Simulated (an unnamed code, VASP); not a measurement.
**LaAl3Ag in VASP and in the unnamed code**

Contents of INCAR:

```
SYSTEM = LaAl3Ag
ALGO = Normal ; EDIFF = 1E-6
EDIFFG = -0.005 ; ENCUT = 600
GGA = PE ; IBRION = 2
ISIF = 3 ; ISMEAR = 0
IVDW = 12 ; LASPH = .TRUE.
LCHARG = .FALSE. ; LREAL = .FALSE.
LWAVE = .FALSE. ; NELM = 100
NSW = 70 ; PREC = Accurate
SIGMA = 0.1
```

The input KPOINTS:

```
k-points
0
G
  6 6 6
  0 0 0
```

POSCAR

```
LaAl3Ag
1.0
    3.1824055902     -5.4244970017      0.0000000000
    3.1824055902      5.4244970017      0.0000000000
    0.0000000000      0.0000000000      6.1467066886
La Al Ag
2 6 2
Direct
    0.2430352426      0.7569647574      0.2500000000
    0.7569647574      0.2430352426      0.7500000000
    0.6543490382      0.3456509618      0.2500000000
    0.3456509618      0.6543490382      0.7500000000
    0.7231769739      0.7231769739      0.5000000000
    0.7231769739      0.7231769739      0.0000000000
    0.2768230261      0.2768230261      0.5000000000
    0.2768230261      0.2768230261      0.0000000000
    0.8893899899      0.1106100101      0.2500000000
    0.1106100101      0.8893899899      0.7500000000
```

Input for the unnamed code:

```yaml
crystal:
  lattice:
    - [3.1824055902, -5.4244970017, 0.0]
    - [3.1824055902, 5.4244970017, 0.0]
    - [0.0, 0.0, 6.1467066886]
  atoms:
    - { symbol: La, position: [0.2430352426, 0.7569647574, 0.25] }
    - { symbol: La, position: [0.7569647574, 0.2430352426, 0.75] }
    - { symbol: Al, position: [0.6543490382, 0.3456509618, 0.25] }
    - { symbol: Al, position: [0.3456509618, 0.6543490382, 0.75] }
    - { symbol: Al, position: [0.7231769739, 0.7231769739, 0.5] }
    - { symbol: Al, position: [0.7231769739, 0.7231769739, 0.0] }
    - { symbol: Al, position: [0.2768230261, 0.2768230261, 0.5] }
    - { symbol: Al, position: [0.2768230261, 0.2768230261, 0.0] }
    - { symbol: Ag, position: [0.8893899899, 0.1106100101, 0.25] }
    - { symbol: Ag, position: [0.1106100101, 0.8893899899, 0.75] }
basis:
  ecutwfc: 420
kpoints:
  mp_grid: { grid: [6, 6, 6] }
hamiltonian:
  xc: pbe
  dispersion: d3bj
scf:
  occupations: { method: gaussian, width: 0.1 }
output:
  forces: true
  stress: true
  eigenvalues: true
relax:
  adjacent_minimum: "off"
  f_tol: 0.005
  max_steps: 50
  cell: { stress_tol: 0.05 }
```

Alike in both runs: task relaxation of cell and atoms; functional PBE; dispersion D3(BJ); k mesh 6 × 6 × 6; occupations gaussian, width 0.1 eV; no spin polarisation.

|  | VASP | unnamed code |
| --- | --- | --- |
| version | VASP 6.6.1 | unnamed code |
| potentials or method | VASP PAW PBE potentials, release 64 (La, Al, Ag) | scalar-relativistic, plane waves, PAW |
| plane-wave cutoff (eV) | 600 | 420 |
| valence electrons in the cell | 62 | 78 |

```tsv
	VASP	unnamed code	unnamed code less VASP
gap on the k mesh at the Fermi level, each at its own relaxed structure (eV)	none	none	-
relaxed volume (Å³/atom)	20.39	20.42	+0.028
relaxed length of the cell vector where the two differ most in proportion (Å)	6.208	6.210	+0.0021
```

A gap of «none» marks a metal or a gap that the smearing closes. VASP's potentials hold 62 valence electrons a cell and the unnamed code's 78, so a difference there can come from the potentials and not from the codes.

Neither program's run includes spin-orbit coupling.

Run times:

|  | VASP | unnamed code |
| --- | --- | --- |
| wall time | not given | 46 s |
| run on | 1 core | 4 threads |
| processor | Intel Xeon Platinum 8488C (Sapphire Rapids) | Intel Xeon 6975P-C (Granite Rapids) |
| launch command | `mpirun -np 1 vasp_std > vasp.out` | `dft run input.yaml --threads 4 --pin off --max-ram 10240MiB --backend cpu --events-out ev --progress --plain --runs-dir out` |

Each time is that of a single run on a host shared with other jobs, which can slow it. The unnamed code's time covers its whole relaxation, of 8 steps. The unnamed code was a development build. These times show the scale of the cost.
